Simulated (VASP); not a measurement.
# SiC (Imm2) in VASP: a series of runs

Runs on SiC. Level: PBE. Tasks: relaxation of cell and atoms.

Everything below comes from runs of VASP 6.6.1. Logs are shortened: lines on timing, memory, paths and dates and some standing lists are left out, and cuts for length are marked.

## (1) The cell of the first run

The structure is orthorhombic, space group Imm2 (No. 44). Conventional cell: a = 2.665 Å, b = 3.639 Å, c = 2.644 Å, α = 90.00°, β = 90.00°, γ = 90.00°. Within 2.4 Å of Si (site symmetry mm2) lie 6 C at 1.79 to 1.97 Å. Within 2.4 Å of C (site symmetry mm2) lie 6 Si at 1.79 to 1.97 Å.

## (2) Relaxation of cell and atoms, PBE, target pressure 130 GPa, at which the enthalpy is minimised

Input file INCAR:

```
SYSTEM = SiC
PREC = Accurate
ENCUT = 600
EDIFF = 1E-7
ISMEAR = 0
SIGMA = 0.1
LREAL = .FALSE.
LASPH = .TRUE.
NELM = 120
ALGO = Normal
ISIF = 3
LWAVE = .FALSE.
LCHARG = .FALSE.
GGA = PE
IBRION = 2
NSW = 80
EDIFFG = -0.01
PSTRESS = 1300.0
GGA_COMPAT = .FALSE.
NELMIN = 4
```

Input file KPOINTS:

```
regular mesh
0
G
  14 14 14
  0 0 0
```

Input file POSCAR:

```
SiC
1.0
   -1.8196418575      1.3324270458      1.3219861576
    1.8196418575     -1.3324270458      1.3219861576
    1.8196418575      1.3324270458     -1.3219861576
Si C
1 1
Selective dynamics
Direct
    0.0000000000      0.0000000000      0.0000000000  F F F
    0.9500000000      0.4500000000      0.5000000000  F F F
```

Potentials or basis: VASP PAW PBE potentials, release 64 (Si, C).

Command:

```console
$ cat potpaw_PBE.64/Si/POTCAR potpaw_PBE.64/C/POTCAR > POTCAR
$ mpirun -np 1 vasp_std > vasp.out
```

OUTCAR:

```text
SYSTEM = SiC
   PREC = Accurate
   ENCUT = 600
   EDIFF = 1E-7
   ISMEAR = 0
   LREAL = .FALSE.
   LASPH = .TRUE.
   NELM = 120
   ISIF = 3
   GGA = PE
   IBRION = 2
   NSW = 80
   EDIFFG = -0.01
   PSTRESS = 1300.0
   NELMIN = 4

 ion  position               nearest neighbor table
   1  0.000  0.000  0.000-   2 1.79   2 1.79   2 1.82   2 1.82   2 1.97   2 1.97
   2  0.950  0.450  0.500-   1 1.79   1 1.79   1 1.82   1 1.82   1 1.97   1 1.97

  LATTYP: Found a body centered orthorhombic cell.
 ALAT       =     2.6439723152
 B/A-ratio  =     1.0078978801
 C/A-ratio  =     1.3764454696

  Lattice vectors:

 A1 = (  -1.8196418575,   1.3324270458,  -1.3219861576)
 A2 = (  -1.8196418575,  -1.3324270458,   1.3219861576)
 A3 = (   1.8196418575,   1.3324270458,   1.3219861576)

Analysis of symmetry for initial positions (statically):
=====================================================================
 Subroutine PRICEL returns:
 Original cell was already a primitive cell.

 Routine SETGRP: Setting up the symmetry group for a
 body centered orthorhombic supercell.

 Subroutine GETGRP returns: Found  4 space group operations
 (whereof  4 operations were pure point group operations)
 out of a pool of  8 trial point group operations.

The static configuration has the point symmetry C_2v.

Analysis of symmetry for dynamics (positions and initial velocities):
=====================================================================
 Subroutine PRICEL returns:
 Original cell was already a primitive cell.

 Routine SETGRP: Setting up the symmetry group for a
 body centered orthorhombic supercell.

 Subroutine GETGRP returns: Found  4 space group operations
 (whereof  4 operations were pure point group operations)
 out of a pool of  8 trial point group operations.

The dynamic configuration has the point symmetry C_2v.

Analysis of constrained symmetry for selective dynamics:
=====================================================================
 Subroutine PRICEL returns:
 Original cell was already a primitive cell.

 Routine SETGRP: Setting up the symmetry group for a
 body centered orthorhombic supercell.

 Subroutine GETGRP returns: Found  4 space group operations
 (whereof  4 operations were pure point group operations)
 out of a pool of  8 trial point group operations.

The constrained configuration has the point symmetry C_2v.

 Subroutine INISYM returns: Found  4 space group operations
 (whereof  4 operations are pure point group operations),
[... 110 lines left out ...]
   EFERMI =   0.00;   METHOD = LEGACY
   ISMEAR =     0;   SIGMA  =   0.10  broadening in eV -4-tet -1-fermi 0-gaus
   EFERMI_NEDOS =   21; number of points for ismear=-14 and -15
   IALGO  =     38    algorithm
   IMIX   =      4    mixing-type and parameters
     AMIX     =   0.40;   BMIX     =  1.00
     AMIX_MAG =   1.60;   BMIX_MAG =  1.00
  volume/ion in A,a.u.               =       6.41        43.26
  Fermi-wavevector in a.u.,A,eV,Ry     =   1.398941  2.643615 26.627091  1.957036
  Thomas-Fermi vector in A             =   2.522049
   LORBIT       =      0    0 simple, 1 ext, 2 COOP (PROOUT), +10 PAW based schemes
   GGA     = PE    functional components
   LHFCALC =     F    Hartree Fock is set to
   AEXX    =    0.0000 exact exchange contribution
   IVDW    =     0    specifies the selected vdW correction
   LEPSILON=     F    determine dielectric tensor
   LRPA    =     F    only Hartree local field effects (RPA)
 conjugate gradient relaxation of ions
 non-spin polarized calculation
 Gauss-broadening in eV      SIGMA  =   0.10
  energy-cutoff  :      600.00
  volume of cell :       12.82
 maximum number of plane-waves:       443
 NGX is ok and might be reduce to    24

--------------------------------------- Ionic step        1  -------------------------------------------

 number of electron       8.0000000 magnetization

 Free energy of the ion-electron system (eV)
  ---------------------------------------------------
  ext. energy  EPLUGINS =         0.00000000
  ---------------------------------------------------
  free energy    TOTEN  =       -12.30040512 eV

  energy without entropy =      -12.30038021  energy(sigma->0) =      -12.30039266

------------------------ aborting loop because EDIFF is reached ----------------------------------------

  FORCE on cell =-STRESS in cart. coord.  units (eV):
  Direction    XX          YY          ZZ          XY          YZ          ZX
  --------------------------------------------------------------------------------------
  -------------------------------------------------------------------------------------
  Total       10.7294774      9.0675966      9.4988981      0.0000000      0.0000000      0.0000000
  in kB     1340.8274565   1133.1476920   1187.0460175      0.0000000      0.0000000      0.0000000
  external PRESSURE =     -79.6596113 kB  Pullay stress =    1300.0000000 kB
[... 215 lines left out ...]
--------------------------------------- Ionic step        7  -------------------------------------------

 number of electron       8.0000000 magnetization

 Free energy of the ion-electron system (eV)
  ---------------------------------------------------
  ext. energy  EPLUGINS =         0.00000000
  ---------------------------------------------------
  free energy    TOTEN  =       -12.18865080 eV

  energy without entropy =      -12.18865080  energy(sigma->0) =      -12.18865080

 E-fermi :  17.4677     XC(G=0): -13.9487

 val. band max:       17.1150851940   @ k =   0.0714  -0.0714   0.0714
 cond. band min:      17.8113456650   @ k =   0.5000   0.5000   0.5000
 fundamental gap:      0.6962604710
 Fermi energy:        17.4676681980

 k-point     1 :       0.0000    0.0000    0.0000
  band No.  band energies     occupation
      1      -4.8909      2.00000
      2      16.8380      2.00000
      3      16.8607      2.00000
      4      17.0967      2.00000
      5      25.8359      0.00000
      6      26.0670      0.00000
      7      26.1755      0.00000
      8      29.4108      0.00000
[... 243 lines left out ...]
 k-point    24 :       0.0714    0.1429    0.0000
  band No.  band energies     occupation
      1      -3.7149      2.00000
      2      12.6896      2.00000
      3      15.4262      2.00000
      4      16.1186      2.00000
      5      24.4570      0.00000
      6      25.7768      0.00000
      7      27.7133      0.00000
      8      28.2224      0.00000

 [... further k-points ...]

------------------------ aborting loop because EDIFF is reached ----------------------------------------

  FORCE on cell =-STRESS in cart. coord.  units (eV):
  Direction    XX          YY          ZZ          XY          YZ          ZX
  --------------------------------------------------------------------------------------
  -------------------------------------------------------------------------------------
  Total       10.2781440     10.2859150     10.2768647      0.0000000      0.0000000      0.0000000
  in kB     1299.9824220   1300.9652928   1299.8206078      0.0000000      0.0000000      0.0000000
  external PRESSURE =       0.2561075 kB  Pullay stress =    1300.0000000 kB
[... 21 lines left out ...]
  energy  without entropy=      -12.1886508034  energy(sigma->0) =      -12.18865080

  enthalpy is  TOTEN    =        -1.9103678055 eV   P V=       10.2782829982

 reached required accuracy - stopping structural energy minimisation
```

OSZICAR:

```text
N       E                     dE             d eps       ncg     rms          rms(c)
DAV:   1     0.547984804058E+01    0.54798E+01   -0.50943E+03  7752   0.101E+03
DAV:   2    -0.140703625413E+02   -0.19550E+02   -0.17749E+02  9768   0.112E+02
DAV:   3    -0.142622940357E+02   -0.19193E+00   -0.19193E+00  8680   0.131E+01
[... 52 lines left out ...]
       N       E                     dE             d eps       ncg     rms          rms(c)
DAV:   1    -0.121886552394E+02   -0.48398E-02   -0.31138E-04 10384   0.148E-01    0.147E-02
DAV:   2    -0.121886522749E+02    0.29645E-05   -0.48465E-06  9112   0.217E-02    0.856E-03
DAV:   3    -0.121886508361E+02    0.14388E-05   -0.23507E-06 11200   0.122E-02    0.982E-04
DAV:   4    -0.121886508037E+02    0.32443E-07   -0.12563E-07  4576   0.315E-03
   7 F= -.19103678E+01 E0= -.19103678E+01  d E =-.747932E-05
```

CONTCAR:

```text
SiC
   1.00000000000000
    -1.8333962105163630    1.3167000440455543    1.3118513619614907
     1.8333962105163630   -1.3167000440455543    1.3118513619614907
     1.8333962105163630    1.3167000440455543   -1.3118513619614907
  Si              C
     1     1
Selective dynamics
Direct
     0.0000000000000000    0.0000000000000000    0.0000000000000000   F   F   F
     0.9500000000000028    0.4500000000000028    0.5000000000000000   F   F   F

  0.00000000E+00  0.00000000E+00  0.00000000E+00
  0.00000000E+00  0.00000000E+00  0.00000000E+00
```

It took 1.9 min on 1 thread of Intel Xeon 8259CL, shared host; peak memory 0.19 GiB.

What came out:

| Quantity | Value |
| --- | --- |
| Free energy | -12.1887 eV |
| Relaxed volume | 6.33 Å³/atom |
| Relaxed cell | a = 2.611 Å, b = 2.611 Å, c = 2.611 Å, α = 90.78°, β = 119.43°, γ = 119.67° |
| Space group after relaxing (to 0.1 Å) | Imm2 (No. 44) |
| Energy change on relaxing (the run minimises the enthalpy) | +55.9 meV/atom |
| Ionic steps | 7 |
| Pressure after relaxing | 130.0 GPa |
| Band gap on the k mesh | 0.70 eV (least direct gap 6.26 eV) |

Step by step:
| step | energy change (eV) | largest force on free atoms (eV/Å) | pressure (GPa) | volume (Å³) |
| --- | --- | --- | --- | --- |
| 1 | 0.0000 | 0.0000 | 122.03 | 12.82 |
| 2 | 0.5098 | 0.0000 | 156.52 | 12.23 |
| 3 | 0.1510 | 0.0000 | 132.77 | 12.62 |
| 4 | 0.0489 | 0.0000 | 125.52 | 12.75 |
| 5 | 0.1078 | 0.0000 | 129.76 | 12.67 |
| 6 | 0.1166 | 0.0000 | 130.35 | 12.66 |
| 7 | 0.1118 | 0.0000 | 130.03 | 12.67 |

Final structure:
```
Si C
1.0
    -1.83340    1.31670    1.31185
     1.83340   -1.31670    1.31185
     1.83340    1.31670   -1.31185
Si C
1 1
Direct
  0.00000 0.00000 0.00000
  0.95000 0.45000 0.50000
```

Levels at points of the mesh, in eV from the valence-band top:
```csv
k point,band 2,band 3,band 4,band 5,band 6,band 7
"(0.00, 0.00, 0.00)",-0.28,-0.25,-0.02,8.72,8.95,9.06
"(0.50, 0.00, 0.00)",-12.55,-5.65,-5.39,1.06,1.07,18.49
"(0.00, 0.50, 0.00)",-13.99,-2.23,-1.92,6.39,6.60,7.62
"(0.50, 0.50, 0.00)",-14.06,-1.99,-1.98,6.47,6.68,7.55
"(0.50, 0.50, 0.50)",-12.53,-5.82,-5.56,0.70,0.91,18.32
```

Caveat: the cell is relaxed towards a set pressure, so the run minimises the enthalpy, not the energy; semilocal functionals underestimate gaps, and a narrow one can read as zero.

## (3) Relaxation of cell and atoms, PBE, target pressure 130 GPa, at which the enthalpy is minimised

This run uses another cell than the first one, of 6.51 Å³/atom.

Input file INCAR:

```
PREC = Accurate
ENCUT = 600
EDIFF = 1E-7
ISMEAR = 0
SIGMA = 0.1
LREAL = F
LASPH = T
NELM = 120
ALGO = Normal
ISIF = 3
LWAVE = F
LCHARG = F
GGA = PE
IBRION = 2
NSW = 80
EDIFFG = -0.01
PSTRESS = 1300.0
GGA_COMPAT = F
NELMIN = 4
```

Input file KPOINTS:

```
Automatic mesh
0
Gamma
  14 14 14
```

Input file POSCAR:

```
SiC
1.0
   -1.7976984284      1.3546509339      1.3371804996
    1.7976984284     -1.3546509339      1.3371804996
    1.7976984284      1.3546509339     -1.3371804996
Si C
1 1
Selective dynamics
Direct
    0.0000000000      0.0000000000      0.0000000000  F F F
    0.9250000000      0.4250000000      0.5000000000  F F F
```

Potentials or basis: VASP PAW PBE potentials, release 64 (Si, C).

Command:

```console
$ cat potpaw_PBE.64/Si/POTCAR potpaw_PBE.64/C/POTCAR > POTCAR
$ mpirun -np 1 vasp_std > vasp.out
```

Run time: 2.6 min. Hardware: 1 thread of Intel Xeon 8259CL, shared host; peak memory 0.18 GiB.

The run converged. Its results:

```
Free energy                                                : -12.1096 eV
Relaxed volume                                             : 6.41 Å³/atom
Relaxed cell                                               : a = 2.614 Å, b = 2.614 Å, c = 2.614 Å, α = 91.79°, β = 118.70°, γ = 119.24°
Space group after relaxing (to 0.1 Å)                      : Imm2 (No. 44)
Energy change on relaxing (the run minimises the enthalpy) : +73.8 meV/atom
Ionic steps                                                : 9
Pressure after relaxing                                    : 130.0 GPa
Band gap on the k mesh                                     : 0.09 eV (least direct gap 5.73 eV)
```

Stress tensor (GPa, compression positive):
```
130.11   0.00   0.00
  0.00 129.95   0.00
  0.00   0.00 129.91
```

Step by step:
| step | energy change (eV) | largest force on free atoms (eV/Å) | pressure (GPa) | volume (Å³) |
| --- | --- | --- | --- | --- |
| 1 | 0.0000 | 0.0000 | 120.18 | 13.03 |
| 2 | 0.6500 | 0.0000 | 162.21 | 12.28 |
| 3 | 0.2066 | 0.0000 | 134.14 | 12.74 |
| 4 | 0.2120 | 0.0000 | 134.50 | 12.74 |
| 5 | 0.0546 | 0.0000 | 123.21 | 12.94 |
| 6 | 0.1477 | 0.0000 | 130.01 | 12.81 |
| 7 | 0.1490 | 0.0000 | 130.10 | 12.81 |
| 8 | 0.1465 | 0.0000 | 129.91 | 12.81 |
| 9 | 0.1475 | 0.0000 | 129.99 | 12.81 |

Final structure:
```cif
data_structure
_symmetry_space_group_name_H-M 'P 1'
_symmetry_Int_Tables_number 1
_cell_length_a 2.6135
_cell_length_b 2.6135
_cell_length_c 2.6135
_cell_angle_alpha 91.793
_cell_angle_beta 118.702
_cell_angle_gamma 119.239
_cell_volume 12.81
loop_
_atom_site_label
_atom_site_type_symbol
_atom_site_fract_x
_atom_site_fract_y
_atom_site_fract_z
_atom_site_occupancy
Si1 Si 0.00000 0.00000 0.00000 1
C1 C 0.92500 0.42500 0.50000 1
```

Levels at points of the mesh, in eV from the valence-band top:
```csv
k point,band 1,band 2,band 3,band 4,band 5,band 6,band 7,band 8
"(0.00, 0.00, 0.00)",-21.99,-0.62,-0.55,-0.05,8.41,8.89,9.14,11.38
"(0.50, 0.00, 0.00)",-13.58,-12.56,-5.81,-5.24,0.90,1.05,17.67,18.22
"(0.00, 0.50, 0.00)",-15.73,-13.96,-2.60,-1.93,5.99,6.24,7.72,12.23
"(0.50, 0.50, 0.00)",-15.77,-14.11,-2.08,-2.06,6.19,6.31,7.67,12.24
"(0.50, 0.50, 0.50)",-12.80,-12.45,-6.20,-5.64,0.09,0.69,17.46,18.74
```

Caveat: the cell is relaxed towards a set pressure, so the run minimises the enthalpy, not the energy; semilocal functionals underestimate gaps, and a narrow one can read as zero.

[end of part 1 of 3]

The gap in the log of VASP goes by the Fermi energy; the results here count the filled bands.